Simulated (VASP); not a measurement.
Here is a VASP 6.6.1 calculation.

POSCAR

```
Al4Bi3Sb
1.0
   -3.0941107784      3.0941107784      6.1884126317
    3.0941107784     -3.0941107784      6.1884126317
    3.0941107784      3.0941107784     -6.1884126317
Sb Al Bi
1 4 3
Direct
    0.0000000000      0.0000000000      0.0000000000
    0.6313325722      0.6313325722      0.5093305931
    0.8779980209      0.3686674278      0.0000000000
    0.1220019791      0.1220019791      0.4906694069
    0.3686674278      0.8779980209      0.0000000000
    0.2500000000      0.7500000000      0.5000000000
    0.5000000000      0.5000000000      0.0000000000
    0.7500000000      0.2500000000      0.5000000000
```

The input INCAR.step1:

```
PREC = Accurate ; ENCUT = 550
ISMEAR = -1 ; SIGMA = 0.02
LREAL = False ; LASPH = True
NELM = 120 ; NBANDS = 41
GGA = PE ; ALGO = Normal
EDIFF = 1E-5 ; LWAVE = True
LCHARG = False ; GGA_COMPAT = False
```

The input INCAR.step2:

```
PREC = Accurate ; ENCUT = 550
EDIFF = 1E-6 ; ISMEAR = -1
SIGMA = 0.02 ; LREAL = False
LASPH = True ; NELM = 120
ALGO = Normal ; ISIF = 2
LWAVE = False ; LCHARG = False
METAGGA = R2SCAN ; LMIXTAU = True
NBANDS = 41 ; ISTART = 1
GGA_COMPAT = False
```

Contents of KPOINTS:

```
Automatic mesh
0
Gamma
  6 6 6
```

Potentials or basis: VASP PAW PBE potentials, release 64 (Sb, Al, Bi_d).

Command:

```console
$ cat potpaw_PBE.64/Sb/POTCAR potpaw_PBE.64/Al/POTCAR potpaw_PBE.64/Bi_d/POTCAR > POTCAR
$ cp INCAR.step1 INCAR
$ mpirun -np 1 vasp_std > vasp.out
$ cp INCAR.step2 INCAR
$ mpirun -np 1 vasp_std > vasp.out
```

Task: Estimate the largest force.

Result: 0.051 eV/Å.

Task: Estimate the band gap on the k mesh.

Result: 0.99 eV.

Forces on the atoms (eV/Å):
```
Sb   0.000  0.000  0.000
Al  -0.031 -0.031 -0.026
Al   0.031 -0.031  0.026
Al   0.031  0.031 -0.026
Al  -0.031  0.031  0.026
Bi   0.000  0.000  0.000
Bi   0.000  0.000  0.000
Bi   0.000  0.000  0.000
```

Caveat: the PAW data sets were made with another functional, which shifts forces and pressure a little; spin-orbit coupling is left out, which moves the levels of the heavy elements. A k mesh can miss the band edges.

Time and hardware: the r2SCAN single point behind this (8 atoms in its input) took 48 min on one MPI rank of virtual AMD Turin. The host was shared with other jobs.
